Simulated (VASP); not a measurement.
# Sn5H (F-43m) in VASP: single point with PBE

Aim: the single point of Sn5H with PBE.

All numbers are computed with VASP 6.6.1; they aren't measurements. Logs are shortened: lines on timing, memory, paths and dates and some standing lists are left out, and cuts for length are marked.

### Step 1. The cell of the first run

It takes space group F-43m (No. 216, cubic). Conventional cell: a = 8.771 Å, b = 8.771 Å, c = 8.771 Å, α = 90.00°, β = 90.00°, γ = 90.00°. Within 4.8 Å of Sn (site symmetry -43m) lie 12 Sn at 3.64 Å and 4 H at 3.80 Å. Sn (site symmetry 3m) has 9 Sn at 3.09 to 3.64 Å and 3 H at 3.64 Å within 4.1 Å. H (site symmetry -43m) has 16 Sn at 3.64 to 3.80 Å within 4.8 Å.

The cell was generated, and may not be a known phase.

### Step 2. Single point, PBE

Contents of INCAR:

```
SYSTEM = Sn5H
PREC = Accurate
ENCUT = 500
EDIFF = 1E-6
ISMEAR = 0
SIGMA = 0.2
LREAL = .FALSE.
LASPH = .TRUE.
NELM = 120
ALGO = Normal
ISIF = 2
LWAVE = .FALSE.
LCHARG = .FALSE.
GGA = PE
NBANDS = 44
GGA_COMPAT = .FALSE.
```

Contents of KPOINTS:

```
regular mesh
0
G
  4 4 4
  0 0 0
```

Contents of POSCAR:

```
Sn5H
1.0
    0.0000000000      4.3856834787      4.3856834787
    4.3856834787      0.0000000000      4.3856834787
    4.3856834787      4.3856834787      0.0000000000
Sn H
5 1
Direct
    0.2500000000      0.2500000000      0.2500000000
    0.6253758272      0.1238725185      0.6253758272
    0.6253758272      0.6253758272      0.1238725185
    0.6253758272      0.6253758272      0.6253758272
    0.1238725185      0.6253758272      0.6253758272
    0.0000000000      0.0000000000      0.0000000000
```

Potentials or basis: VASP PAW PBE potentials, release 64 (Sn_d, H).

On the command line:

```
$ cat potpaw_PBE.64/Sn_d/POTCAR potpaw_PBE.64/H/POTCAR > POTCAR
$ mpirun -np 1 vasp_std > vasp.out
```

OUTCAR:

```text
SYSTEM = Sn5H
   PREC = Accurate
   ENCUT = 500
   EDIFF = 1E-6
   ISMEAR = 0
   LREAL = .FALSE.
   LASPH = .TRUE.
   NELM = 120
   ISIF = 2
   GGA = PE

 ion  position               nearest neighbor table
   1  0.250  0.250  0.250-   2 3.64   5 3.64   3 3.64   5 3.64   2 3.64   3 3.64   4 3.64   4 3.64
                             4 3.64   3 3.64   5 3.64   2 3.64
   2  0.625  0.124  0.625-   3 3.09   4 3.09   5 3.09   3 3.11   4 3.11   5 3.11   1 3.64   1 3.64
                             1 3.64
   3  0.625  0.625  0.124-   2 3.09   4 3.09   5 3.09   4 3.11   2 3.11   5 3.11   1 3.64   1 3.64
                             1 3.64
   4  0.625  0.625  0.625-   2 3.09   3 3.09   5 3.09   3 3.11   2 3.11   5 3.11   1 3.64   1 3.64
                             1 3.64
   5  0.124  0.625  0.625-   2 3.09   3 3.09   4 3.09   4 3.11   3 3.11   2 3.11   1 3.64   1 3.64
                             1 3.64
   6  0.000  0.000  0.000-

  LATTYP: Found a face centered cubic cell.
 ALAT       =     8.7713669574

  Lattice vectors:

 A1 = (   0.0000000000,   4.3856834787,   4.3856834787)
 A2 = (   4.3856834787,   0.0000000000,   4.3856834787)
 A3 = (   4.3856834787,   4.3856834787,   0.0000000000)

Analysis of symmetry for initial positions (statically):
=====================================================================
 Subroutine PRICEL returns:
 Original cell was already a primitive cell.

 Routine SETGRP: Setting up the symmetry group for a
 face centered cubic supercell.

 Subroutine GETGRP returns: Found 24 space group operations
 (whereof 24 operations were pure point group operations)
 out of a pool of 48 trial point group operations.

The static configuration has the point symmetry T_d .

Analysis of symmetry for dynamics (positions and initial velocities):
=====================================================================
 Subroutine PRICEL returns:
 Original cell was already a primitive cell.

 Routine SETGRP: Setting up the symmetry group for a
 face centered cubic supercell.

 Subroutine GETGRP returns: Found 24 space group operations
 (whereof 24 operations were pure point group operations)
 out of a pool of 48 trial point group operations.

The dynamic configuration has the point symmetry T_d .

 Subroutine INISYM returns: Found 24 space group operations
 (whereof 24 operations are pure point group operations),
[... 87 lines left out ...]
   EDIFF  = 0.1E-05   stopping-criterion for ELM
   LREAL  =      F    real-space projection
   EDIFFG = 0.1E-04   stopping-criterion for IOM
   NSW    =      0    number of steps for IOM
   IBRION =     -1    ionic relax: 0-MD 1-quasi-New 2-CG
   NFREE  =      0    steps in history (QN), initial steepest desc. (CG)
   ISIF   =      2    stress and relaxation
   ISYM   =      2    0-nonsym 1-usesym 2-fastsym
   POTIM  = 0.5000    time-step for ionic-motion
   TEBEG  =    0.0;   TEEND  =   0.0 temperature during run
   PSTRESS=    0.0 pullay stress
   NELECT =      71.0000    total number of electrons
   NUPDOWN=      -1.0000    fix difference up-down
   EMIN   =  10.00;   EMAX   =-10.00  energy-range for DOS
   EFERMI =   0.00;   METHOD = LEGACY
   ISMEAR =     0;   SIGMA  =   0.20  broadening in eV -4-tet -1-fermi 0-gaus
   EFERMI_NEDOS =   21; number of points for ismear=-14 and -15
   IALGO  =     38    algorithm
   IMIX   =      4    mixing-type and parameters
     AMIX     =   0.40;   BMIX     =  1.00
     AMIX_MAG =   1.60;   BMIX_MAG =  1.00
  volume/ion in A,a.u.               =      28.12       189.75
  Fermi-wavevector in a.u.,A,eV,Ry     =   1.226819  2.318351 20.477907  1.505084
  Thomas-Fermi vector in A             =   2.361805
   LORBIT       =      0    0 simple, 1 ext, 2 COOP (PROOUT), +10 PAW based schemes
   GGA     = PE    functional components
   LHFCALC =     F    Hartree Fock is set to
   AEXX    =    0.0000 exact exchange contribution
   IVDW    =     0    specifies the selected vdW correction
   LEPSILON=     F    determine dielectric tensor
   LRPA    =     F    only Hartree local field effects (RPA)
 non-spin polarized calculation
 Gauss-broadening in eV      SIGMA  =   0.20
  energy-cutoff  :      500.00
  volume of cell :      168.71
 maximum number of plane-waves:      4314
 NGX is ok and might be reduce to    48

 number of electron      70.9999966 magnetization

 Free energy of the ion-electron system (eV)
  ---------------------------------------------------
  ext. energy  EPLUGINS =         0.00000000
  ---------------------------------------------------
  free energy    TOTEN  =       -19.39412129 eV

  energy without entropy =      -19.30193472  energy(sigma->0) =      -19.34802801

 E-fermi :   5.7062     XC(G=0):  -9.3605

 val. band max:        5.6824817832   @ k =  -0.2500   0.2500   0.0000
 cond. band min:       5.7223667665   @ k =  -0.2500   0.5000   0.2500
 fundamental gap:      0.0398849833
 Fermi energy:         5.7062009900

 k-point     1 :       0.0000    0.0000    0.0000
  band No.  band energies     occupation
      1     -16.1462      2.00000
      2     -16.0709      2.00000
      3     -16.0709      2.00000
      4     -16.0701      2.00000
      5     -16.0701      2.00000
      6     -16.0701      2.00000
[... 365 lines left out ...]
     43       9.5174      0.00000
     44       9.8247      0.00000

------------------------ aborting loop because EDIFF is reached ----------------------------------------

  FORCE on cell =-STRESS in cart. coord.  units (eV):
  Direction    XX          YY          ZZ          XY          YZ          ZX
  --------------------------------------------------------------------------------------
  -------------------------------------------------------------------------------------
  Total       -0.4043939     -0.4043939     -0.4043939      0.0000000      0.0000000      0.0000000
  in kB       -3.8403726     -3.8403726     -3.8403726      0.0000000      0.0000000      0.0000000
  external PRESSURE =      -3.8403726 kB  Pullay stress =       0.0000000 kB

 VOLUME and BASIS-vectors are now :
 -----------------------------------------------------------------------------
  energy-cutoff  :      500.00
  volume of cell :      168.71
      direct lattice vectors                 reciprocal lattice vectors
     0.000000000  4.385683479  4.385683479    -0.114007315  0.114007315  0.114007315
     4.385683479  0.000000000  4.385683479     0.114007315 -0.114007315  0.114007315
     4.385683479  4.385683479  0.000000000     0.114007315  0.114007315 -0.114007315

 POSITION                                       TOTAL-FORCE (eV/Angst)
 -----------------------------------------------------------------------------------
      2.19284      2.19284      2.19284        -0.000000     -0.000000     -0.000000
      3.28597      5.48540      3.28597         0.024082     -0.024082      0.024082
      3.28597      3.28597      5.48540         0.024082      0.024082     -0.024082
      5.48540      5.48540      5.48540        -0.024082     -0.024082     -0.024082
      5.48540      3.28597      3.28597        -0.024082      0.024082      0.024082
      0.00000      0.00000      0.00000        -0.000000     -0.000000     -0.000000
 -----------------------------------------------------------------------------------
    total drift:                               -0.000000     -0.000000     -0.000001

  FREE ENERGIE OF THE ION-ELECTRON SYSTEM (eV)
  ---------------------------------------------------
  free  energy   TOTEN  =       -19.3941212937 eV

  energy  without entropy=      -19.3019347190  energy(sigma->0) =      -19.34802801
```

OSZICAR:

```text
N       E                     dE             d eps       ncg     rms          rms(c)
DAV:   1     0.717899219939E+03    0.71790E+03   -0.34434E+04   736   0.229E+03
DAV:   2     0.879203369719E+02   -0.62998E+03   -0.62067E+03   704   0.607E+02
DAV:   3    -0.145484214044E+02   -0.10247E+03   -0.10032E+03   808   0.207E+02
DAV:   4    -0.199680429470E+02   -0.54196E+01   -0.53952E+01   792   0.531E+01
DAV:   5    -0.201265597339E+02   -0.15852E+00   -0.15838E+00   872   0.924E+00    0.475E+00
DAV:   6    -0.193882832176E+02    0.73828E+00   -0.20732E+00   808   0.538E+00    0.193E+00
DAV:   7    -0.193940267305E+02   -0.57435E-02   -0.23892E-01   748   0.242E+00    0.990E-01
DAV:   8    -0.193931817633E+02    0.84497E-03   -0.16686E-02   804   0.109E+00    0.241E-01
DAV:   9    -0.193940248127E+02   -0.84305E-03   -0.35997E-03   788   0.441E-01    0.582E-02
DAV:  10    -0.193941162300E+02   -0.91417E-04   -0.29789E-04   988   0.230E-01    0.209E-02
DAV:  11    -0.193941220148E+02   -0.57848E-05   -0.46773E-05   836   0.552E-02    0.804E-03
DAV:  12    -0.193941212937E+02    0.72113E-06   -0.54376E-06   652   0.226E-02
   1 F= -.19394121E+02 E0= -.19348028E+02  d E =-.921866E-01
```

Run time: 64 s. Hardware: 1 thread of Intel Xeon (Emerald Rapids), shared host; peak memory 0.33 GiB.

Results:

```
Free energy            : -19.3941 eV
Pressure               : -0.4 GPa
Largest force          : 0.042 eV/Å
Band gap on the k mesh : zero (an odd number of electrons rules out a gap without spin polarisation)
```

Forces in eV/Å, atoms in the order of the input:
```
Sn   0.000  0.000  0.000
Sn   0.024 -0.024  0.024
Sn   0.024  0.024 -0.024
Sn  -0.024 -0.024 -0.024
Sn  -0.024  0.024  0.024
H    0.000  0.000  0.000
```

Caveat: spin-orbit coupling is left out, which moves the levels of the heavy elements.

The gap in the log of VASP goes by the Fermi energy; the results here count the filled bands.